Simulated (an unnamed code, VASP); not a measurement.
## Two plane-wave programs on FeIF

```
CELL_PARAMETERS angstrom
3.50567 0.00000 0.00000
-1.75283 3.03600 0.00000
0.00000 0.00000 29.54743
ATOMIC_POSITIONS crystal
Fe 0.33333 0.66667 0.30659
F 0.66667 0.33333 0.34790
I 0.66667 0.33333 0.25930
```

Alike in both runs: task single point; functional r2SCAN; k mesh 12 × 12 × 1; no spin polarisation.

|  | VASP | unnamed code |
| --- | --- | --- |
| version | VASP 6.6.1 | unnamed code |
| potentials or method | VASP PAW PBE potentials, release 64 (Fe, F, I) | plane waves, PAW |
| plane-wave cutoff (eV) | 520 | 500 |
| occupations | gaussian, width 0.01 eV | fixed |
| valence electrons in the cell | 22 | 40 |

```csv
,VASP,unnamed code,unnamed code less VASP
gap on the k mesh at the Fermi level (eV),0.85,0.87,+0.013
rms of the force components (eV/Å),0.017,0.000,-0.0170
```

VASP's potentials were made for PBE, not for r2SCAN. Atom by atom the forces differ by 0.017 eV/Å (rms over components). VASP's potentials hold 22 valence electrons a cell and the unnamed code's 40, so a difference there can come from the potentials and not from the codes.

Spin-orbit coupling is off throughout.

Run times:

|  | VASP | unnamed code |
| --- | --- | --- |
| wall time | not given | 26 s |
| run on | 1 core | 2 threads |
| processor | Intel Xeon 6975P-C (Granite Rapids) | Arm Neoverse V1 |
| launch command | `mpirun -np 1 vasp_std > vasp.out` | `dft run input.yaml --threads 2 --pin off --max-ram 2764MiB --backend cpu --events-out ev --progress --plain --runs-dir out` |

Each time is that of a single run on a shared host, so it is rough. A time includes anything else that the run computed. The unnamed code was a development build.
